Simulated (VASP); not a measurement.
# GaAs (F-43m) in VASP: G0W0 quasiparticle levels with PBE

Aim: the G0W0 quasiparticle levels of GaAs with PBE.

Everything below comes from runs of VASP 6.6.1. Logs are shortened: lines on timing, memory, paths and dates and some standing lists are left out, and cuts for length are marked.

## 1. The cell of the first run

The structure is cubic, space group F-43m (No. 216). Conventional cell: a = 5.666 Å, b = 5.666 Å, c = 5.666 Å, α = 90.00°, β = 90.00°, γ = 90.00°. Within 3.2 Å of Ga (site symmetry -43m) lie 4 As at 2.45 Å. Within 3.2 Å of As (site symmetry -43m) lie 4 Ga at 2.45 Å.

## 2. G0W0 quasiparticle levels, PBE

POSCAR reads:

```
GaAs
1.0
    0.0000000000      2.8330850955      2.8330850955
    2.8330850955      0.0000000000      2.8330850955
    2.8330850955      2.8330850955      0.0000000000
Ga As
1 1
Direct
    0.0000000000      0.0000000000      0.0000000000
    0.2500000000      0.2500000000      0.2500000000
```

INCAR.step1 reads:

```
PREC = Accurate
ENCUT = 500
EDIFF = 1E-8
ISMEAR = 0
SIGMA = 0.01
LREAL = F
LASPH = T
NELM = 60
ALGO = Normal
LWAVE = T
LCHARG = F
GGA = PE
```

INCAR.step2 reads:

```
PREC = Accurate
ENCUT = 500
EDIFF = 1E-8
ISMEAR = 0
SIGMA = 0.01
LREAL = F
LASPH = T
NELM = 1
ALGO = Exact
LWAVE = T
LCHARG = F
GGA = PE
NBANDS = 198
LOPTICS = T
ISTART = 1
```

INCAR.step3 reads:

```
PREC = Accurate
ENCUT = 500
EDIFF = 1E-8
ISMEAR = 0
SIGMA = 0.01
LREAL = F
LASPH = T
ALGO = EVGW0
LWAVE = F
LCHARG = F
GGA = PE
NELMGW = 1
NBANDS = 198
ENCUTGW = 150.0
NOMEGA = 96
PRECFOCK = Fast
ISTART = 1
NBANDSGW = 17
OMEGAMAX = 20
```

KPOINTS reads:

```
Automatic mesh
0
Gamma
  4 4 4
```

Potentials or basis: VASP PAW PBE potentials, release 64 (Ga_d_GW, As_GW).

On the command line:

```console
$ cat potpaw_PBE.64/Ga_d_GW/POTCAR potpaw_PBE.64/As_GW/POTCAR > POTCAR
$ cp INCAR.step1 INCAR
$ mpirun -np 1 vasp_std > vasp.out
$ cp INCAR.step2 INCAR
$ mpirun -np 1 vasp_std > vasp.out
$ cp INCAR.step3 INCAR
$ mpirun -np 1 vasp_std > vasp.out
```

OUTCAR:

```text
PREC = Accurate
   ENCUT = 500
   EDIFF = 1E-8
   ISMEAR = 0
   LREAL = F
   LASPH = T
   GGA = PE
   NELMGW = 1
   ENCUTGW = 150.0
   PRECFOCK = Fast
   ISTART = 1

 ion  position               nearest neighbor table
   1  0.000  0.000  0.000-   2 2.45   2 2.45   2 2.45   2 2.45
   2  0.250  0.250  0.250-   1 2.45   1 2.45   1 2.45   1 2.45

  LATTYP: Found a face centered cubic cell.
 ALAT       =     5.6661701910

  Lattice vectors:

 A1 = (   0.0000000000,   2.8330850955,   2.8330850955)
 A2 = (   2.8330850955,   0.0000000000,   2.8330850955)
 A3 = (   2.8330850955,   2.8330850955,   0.0000000000)

Analysis of symmetry for initial positions (statically):
=====================================================================
 Subroutine PRICEL returns:
 Original cell was already a primitive cell.

 Routine SETGRP: Setting up the symmetry group for a
 face centered cubic supercell.

 Subroutine GETGRP returns: Found 24 space group operations
 (whereof 24 operations were pure point group operations)
 out of a pool of 48 trial point group operations.

The static configuration has the point symmetry T_d .

Analysis of symmetry for dynamics (positions and initial velocities):
=====================================================================
 Subroutine PRICEL returns:
 Original cell was already a primitive cell.

 Routine SETGRP: Setting up the symmetry group for a
 face centered cubic supercell.

 Subroutine GETGRP returns: Found 24 space group operations
 (whereof 24 operations were pure point group operations)
 out of a pool of 48 trial point group operations.

The dynamic configuration has the point symmetry T_d .

 Subroutine INISYM returns: Found 24 space group operations
 (whereof 24 operations are pure point group operations),
 and found     1 'primitive' translations

----------------------------------------------------------------------------------------

                                     Primitive cell

  volume of cell :      45.4788

  direct lattice vectors                    reciprocal lattice vectors
     0.000000000  2.833085095  2.833085095    -0.176486051  0.176486051  0.176486051
     2.833085095  0.000000000  2.833085095     0.176486051 -0.176486051  0.176486051
     2.833085095  2.833085095  0.000000000     0.176486051  0.176486051 -0.176486051

  length of vectors
     4.006587365  4.006587365  4.006587365     0.305682807  0.305682807  0.305682807

  position of ions in fractional coordinates (direct lattice)
     0.000000000  0.000000000  0.000000000
     0.250000000  0.250000000  0.250000000

  ion indices of the primitive-cell ions
   primitive index   ion index
                 1           1
                 2           2

----------------------------------------------------------------------------------------

 KPOINTS: Automatic mesh

Automatic generation of k-mesh.
 Grid dimensions read from file:
 generate k-points for:    4    4    4

 Generating k-lattice:

  Cartesian coordinates                     Fractional coordinates (reciprocal lattice)
    -0.044121513  0.044121513  0.044121513     0.250000000  0.000000000  0.000000000
     0.044121513 -0.044121513  0.044121513     0.000000000  0.250000000  0.000000000
     0.044121513  0.044121513 -0.044121513     0.000000000  0.000000000  0.250000000

  Length of vectors
     0.076420702  0.076420702  0.076420702

  Shift w.r.t. Gamma in fractional coordinates (k-lattice)
     0.000000000  0.000000000  0.000000000

 Subroutine IBZKPT returns following result:
 ===========================================

 Found      8 irreducible k-points:

 Following reciprocal coordinates:
            Coordinates               Weight
  0.000000  0.000000  0.000000      1.000000
  0.250000  0.000000  0.000000      8.000000
  0.500000  0.000000  0.000000      4.000000
  0.250000  0.250000  0.000000      6.000000
  0.500000  0.250000  0.000000     24.000000
 -0.250000  0.250000  0.000000     12.000000
  0.500000  0.500000  0.000000      3.000000
 -0.250000  0.500000  0.250000      6.000000
   k-points           NKPTS =      8   k-points in BZ     NKDIM =     64   number of bands    NBANDS=    198
   number of dos      NEDOS =    301   number of ions     NIONS =      2
   total plane-waves  NPLWV =  27000
   dimension x,y,z NGX =    30 NGY =   30 NGZ =   30
   dimension x,y,z NGXF=    60 NGYF=   60 NGZF=   60
   ions per type =               1   1
   NGX,Y,Z   is equivalent  to a cutoff of  12.45, 12.45, 12.45 a.u.
   NGXF,Y,Z  is equivalent  to a cutoff of  24.90, 24.90, 24.90 a.u.
 SYSTEM =  unknown system
   PREC   = accura    normal or accurate (medium, high low for compatibility)
   ISTART =      1    job   : 0-new  1-cont  2-samecut
   ICHARG =      0    charge: 1-file 2-atom 10-const
   ISPIN  =      1    spin polarized calculation?
   LNONCOLLINEAR =      F non collinear calculations
   LSORBIT =      F    spin-orbit coupling
   LASPH  =      T    aspherical Exc in radial PAW
   ENCUT  =  500.0 eV  36.75 Ry    6.06 a.u.   7.30  7.30  7.30*2*pi/ulx,y,z
   NELM   =     60;   NELMIN=  2; NELMDL=  0     # of ELM steps
   EDIFF  = 0.1E-07   stopping-criterion for ELM
   LREAL  =      F    real-space projection
   EDIFFG = 0.1E-06   stopping-criterion for IOM
   NSW    =      0    number of steps for IOM
   IBRION =     -1    ionic relax: 0-MD 1-quasi-New 2-CG
   NFREE  =      0    steps in history (QN), initial steepest desc. (CG)
   ISIF   =      0    stress and relaxation
   ISYM   =      3    0-nonsym 1-usesym 2-fastsym
   POTIM  = 0.5000    time-step for ionic-motion
   TEBEG  =    0.0;   TEEND  =   0.0 temperature during run
   PSTRESS=    0.0 pullay stress
   NELECT =      18.0000    total number of electrons
   NUPDOWN=      -1.0000    fix difference up-down
   EMIN   =  10.00;   EMAX   =-10.00  energy-range for DOS
   EFERMI =   0.00;   METHOD = LEGACY
   ISMEAR =     0;   SIGMA  =   0.01  broadening in eV -4-tet -1-fermi 0-gaus
   EFERMI_NEDOS =   21; number of points for ismear=-14 and -15
   IALGO  =     38    algorithm
   IMIX   =      4    mixing-type and parameters
     AMIX     =   0.40;   BMIX     =  1.00
     AMIX_MAG =   1.60;   BMIX_MAG =  1.00
  volume/ion in A,a.u.               =      22.74       153.45
  Fermi-wavevector in a.u.,A,eV,Ry     =   1.201977  2.271407 19.656990  1.444748
  Thomas-Fermi vector in A             =   2.337771
   LORBIT       =      0    0 simple, 1 ext, 2 COOP (PROOUT), +10 PAW based schemes
   GGA     = PE    functional components
   LHFCALC =     T    Hartree Fock is set to
   PRECFOCK=fast      Normal, Fast or Accurate (Low or Medium for compatibility)
   ENCUT4O =  -1.0   cutoff for four orbital integrals eV
   NKREDX  =     1    reduce k-point grid by
   NKREDY  =     1    reduce k-point grid by
   NKREDZ  =     1    reduce k-point grid by
   AEXX    =    1.0000 exact exchange contribution
   HFSCREEN=    0.0000 screening length (either q_TF or 0.3 A-1)
   HFSCREENC=   0.0000 screening length for correlation (either q_TF or 0.3 A-1)
   ENCUTFOCK=  -1.0 apply spherical cutoff to Coloumb kernel
   IVDW    =     0    specifies the selected vdW correction
   LEPSILON=     F    determine dielectric tensor
   LRPA    =     F    only Hartree local field effects (RPA)
   LRPAFORCE           =     F    calculate RPA forces
   ENCUTGW             = 150.0    cutoff for response function in eV
   ENCUTGWSOFT         = 120.0    soft cutoff for Coulomb kernel in GW response function in eV
   ENCUTLF             =  -1.0    cutoff for local field effects
   NELMGW              =     1    number of iterations in solving QP/BSE equation
   NELMHF              =     1    number of iterations in the inner HF iteration
   NKREDLFX            =     1    NKREDLFY  =   1   NKREDLFZ  =   1
 non-spin polarized calculation
 Gauss-broadening in eV      SIGMA  =   0.01
  energy-cutoff  :      500.00
  volume of cell :       45.48
 maximum number of plane-waves:      1174
 NGX is ok and might be reduce to    30
   NGX = 15   NGY = 15   NGZ = 15
 maximum number of plane-waves:       200
 NGX is ok and might be reduce to    18

 QP shifts <psi_nk| G(iteration)W_0 |psi_nk>: iteration 1
 for sc-GW calculations column KS-energies equals QP-energies in previous step
 and V_xc(KS)=  KS-energies - (<T + V_ion + V_H > + <T+V_H+V_ion>^1  + <V_x>^1)

 k-point   1 :       0.0000    0.0000    0.0000
  band No.  KS-energies  QP-energies   sigma(KS)   V_xc(KS)     V^pw_x(r,r')   Z            occupation Imag(sigma)

      1     -11.0129     -13.2360     -25.0453     -21.7135     -35.0689       0.6672       2.0000       0.1930
      2     -11.0129     -13.2360     -25.0453     -21.7135     -35.0689       0.6672       2.0000       0.1930
      3     -11.0129     -13.2360     -25.0453     -21.7135     -35.0689       0.6672       2.0000       0.1930
      4     -10.9369     -13.1821     -25.1691     -21.8123     -35.1674       0.6689       2.0000       0.1631
      5     -10.9369     -13.1821     -25.1691     -21.8123     -35.1674       0.6689       2.0000       0.1631
      6      -8.8466      -9.2228     -11.7402     -11.1257     -18.0789       0.6123       2.0000       0.8612
[... 9 lines left out ...]
     16      13.8927      13.7775      -9.9461      -9.7894      -4.4837       0.7355       0.0000      -0.2650
     17      15.3359      15.0924      -8.0076      -7.6797      -2.2097       0.7426       0.0000      -0.3844

 k-point   2 :       0.2500    0.0000    0.0000
  band No.  KS-energies  QP-energies   sigma(KS)   V_xc(KS)     V^pw_x(r,r')   Z            occupation Imag(sigma)

      1     -11.0534     -13.2334     -24.7660     -21.4982     -34.7432       0.6671       2.0000       0.2073
      2     -11.0021     -13.2298     -25.0693     -21.7352     -35.0963       0.6681       2.0000       0.1917
      3     -11.0021     -13.2298     -25.0693     -21.7352     -35.0963       0.6681       2.0000       0.1917
      4     -10.9365     -13.1833     -25.1686     -21.8131     -35.1700       0.6696       2.0000       0.1630
      5     -10.9365     -13.1833     -25.1686     -21.8131     -35.1700       0.6696       2.0000       0.1630
      6      -8.1606      -8.5809     -12.1368     -11.4905     -18.2864       0.6504       2.0000       0.8350
[... 9 lines left out ...]
     16      12.8140      12.6341      -9.2800      -9.0403      -3.9638       0.7504       0.0000      -0.2426
     17      15.7054      15.5665      -8.8416      -8.6561      -2.8176       0.7487       0.0000      -0.4670

 k-point   3 :       0.5000    0.0000    0.0000
  band No.  KS-energies  QP-energies   sigma(KS)   V_xc(KS)     V^pw_x(r,r')   Z            occupation Imag(sigma)

      1     -11.0882     -13.2358     -24.5874     -21.3592     -34.5345       0.6653       2.0000       0.2162
      2     -10.9942     -13.2218     -25.0828     -21.7461     -35.1078       0.6676       2.0000       0.1899
      3     -10.9942     -13.2218     -25.0828     -21.7461     -35.1078       0.6676       2.0000       0.1899
      4     -10.9329     -13.1791     -25.1791     -21.8250     -35.1886       0.6697       2.0000       0.1645
      5     -10.9329     -13.1791     -25.1791     -21.8250     -35.1886       0.6697       2.0000       0.1645
      6      -7.0975      -7.5291     -12.7516     -12.1054     -18.5594       0.6679       2.0000       0.7268
[... 9 lines left out ...]
     16      15.6408      15.5499      -9.6976      -9.5743      -3.5353       0.7363       0.0000      -0.4779
     17      16.2374      16.3345     -10.1823     -10.3153      -3.7276       0.7303       0.0000      -0.5843

 k-point   4 :       0.2500    0.2500    0.0000
  band No.  KS-energies  QP-energies   sigma(KS)   V_xc(KS)     V^pw_x(r,r')   Z            occupation Imag(sigma)

      1     -11.0734     -13.2411     -24.7109     -21.4562     -34.6835       0.6660       2.0000       0.2100
      2     -10.9896     -13.2222     -25.1011     -21.7627     -35.1334       0.6688       2.0000       0.1904
      3     -10.9896     -13.2222     -25.1011     -21.7627     -35.1334       0.6688       2.0000       0.1904
      4     -10.9482     -13.1851     -25.1288     -21.7777     -35.1209       0.6675       2.0000       0.1645
      5     -10.9309     -13.1783     -25.1798     -21.8254     -35.1861       0.6700       2.0000       0.1630
      6      -7.9267      -8.3360     -12.1943     -11.5549     -18.2656       0.6401       2.0000       0.8119
[... 37 lines left out ...]
      2     -10.9905     -13.2232     -25.0932     -21.7527     -35.1177       0.6684       2.0000       0.1869
      3     -10.9883     -13.2215     -25.1030     -21.7654     -35.1361       0.6691       2.0000       0.1910
      4     -10.9386     -13.1815     -25.1599     -21.8061     -35.1609       0.6688       2.0000       0.1633
      5     -10.9365     -13.1805     -25.1659     -21.8116     -35.1698       0.6690       2.0000       0.1636
      6      -7.2204      -7.6493     -12.5619     -11.9254     -18.4075       0.6737       2.0000       0.7487
[... 9 lines left out ...]
     16      16.4570      16.3679      -9.4100      -9.2905      -3.1864       0.7456       0.0000      -0.5455
     17      17.0814      16.8901      -8.5354      -8.2758      -2.5699       0.7371       0.0000      -0.4963

 k-point   7 :       0.5000    0.5000    0.0000
  band No.  KS-energies  QP-energies   sigma(KS)   V_xc(KS)     V^pw_x(r,r')   Z            occupation Imag(sigma)

      1     -11.1193     -13.2597     -24.5495     -21.3303     -34.4973       0.6649       2.0000       0.2184
      2     -10.9650     -13.2102     -25.1623     -21.8165     -35.2034       0.6710       2.0000       0.1883
      3     -10.9650     -13.2102     -25.1623     -21.8165     -35.2034       0.6710       2.0000       0.1883
      4     -10.9617     -13.1936     -25.0822     -21.7377     -35.0675       0.6673       2.0000       0.1672
      5     -10.9245     -13.1726     -25.1907     -21.8384     -35.2039       0.6706       2.0000       0.1624
      6      -6.3604      -6.7593     -12.9104     -12.3267     -18.4557       0.6834       2.0000       0.6591
[... 9 lines left out ...]
     16      17.1100      16.9185     -10.1246      -9.8664      -4.0735       0.7418       0.0000      -0.5320
     17      17.1100      16.9185     -10.1246      -9.8664      -4.0735       0.7418       0.0000      -0.5320

 k-point   8 :      -0.2500    0.5000    0.2500
  band No.  KS-energies  QP-energies   sigma(KS)   V_xc(KS)     V^pw_x(r,r')   Z            occupation Imag(sigma)

      1     -11.1063     -13.2441     -24.5555     -21.3421     -34.5087       0.6653       2.0000       0.2202
      2     -10.9828     -13.2228     -25.1206     -21.7766     -35.1519       0.6698       2.0000       0.1860
      3     -10.9696     -13.2055     -25.1280     -21.7885     -35.1609       0.6695       2.0000       0.1863
      4     -10.9472     -13.1902     -25.1461     -21.7933     -35.1477       0.6690       2.0000       0.1653
      5     -10.9327     -13.1765     -25.1682     -21.8166     -35.1745       0.6695       2.0000       0.1629
      6      -6.3037      -6.7039     -13.0238     -12.4411     -18.5787       0.6868       2.0000       0.6506
[... 9 lines left out ...]
     16      17.0678      16.9529      -9.6246      -9.4699      -3.3931       0.7430       0.0000      -0.5989
     17      17.4175      17.3676     -10.0482      -9.9797      -3.5746       0.7286       0.0000      -0.6004
```

Run time: 4.1 min. Hardware: 1 thread of Intel Xeon Platinum 8488C (Sapphire Rapids), shared host; peak memory 0.53 GiB.

What came out:

* Quasiparticle gap: 1.33 eV
* Least direct quasiparticle gap: 1.33 eV
* Band gap of the starting levels on the mesh: 0.45 eV
* Least direct gap of the starting levels on the mesh: 0.45 eV

Caveat: the k points lie up to 0.48 Å⁻¹ apart; bands, screening cutoff and mesh are small and nothing is extrapolated, so the quasiparticle values aren't converged.
